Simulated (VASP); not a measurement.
**HfMo: single point with r2SCAN**

Crystal: HfMo.

```
CELL_PARAMETERS angstrom
3.34053 0.00000 0.00000
0.00000 3.34053 0.00000
0.00000 0.00000 3.34053
ATOMIC_POSITIONS crystal
Hf 0.00000 0.00000 0.00000
Mo 0.50000 0.50000 0.50000
```

```json
{
  "Program": "VASP 6.6.1",
  "Task": "single point",
  "Functional": "r2SCAN",
  "Potentials or basis": "VASP PAW PBE potentials, release 64 (Hf_pv, Mo_sv)",
  "Cutoff": "520 eV",
  "k mesh": "6 × 6 × 6",
  "Occupations": "gaussian, width 0.1 eV",
  "Spin": "no spin polarisation",
  "Dipole correction": "no",
  "Further INCAR settings": "ALGO = Normal; EDIFF = 1e-07; NBANDS = 19"
}
```

- Pressure: -4.9 GPa
- Band gap on the k mesh: zero (bands 12 and 13 overlap by 2.69 eV)

Levels at points of the mesh, in eV from the Fermi level:
```csv
k point,band 9,band 10,band 11,band 12,band 13,band 14,band 15,band 16
"(0.00, 0.00, 0.00)",-3.48,-3.48,0.50,0.50,0.50,4.05,4.05,6.97
"(0.50, 0.00, 0.00)",-2.91,-1.38,0.17,0.31,0.31,1.58,2.53,2.53
"(0.50, 0.50, 0.00)",-3.63,-1.42,-1.42,1.89,1.89,2.95,3.17,4.61
"(0.50, 0.50, 0.50)",-1.49,-1.49,-0.55,-0.55,-0.55,3.05,3.05,7.09
```

Wall time 49 s on 1 thread of Intel Xeon 8481C, with other jobs on the host, peak memory 0.17 GiB.

Caveat: the cell stands under tension; the PAW data sets were made with another functional, which shifts forces and pressure a little; spin-orbit coupling is left out, which moves the levels of the heavy elements.
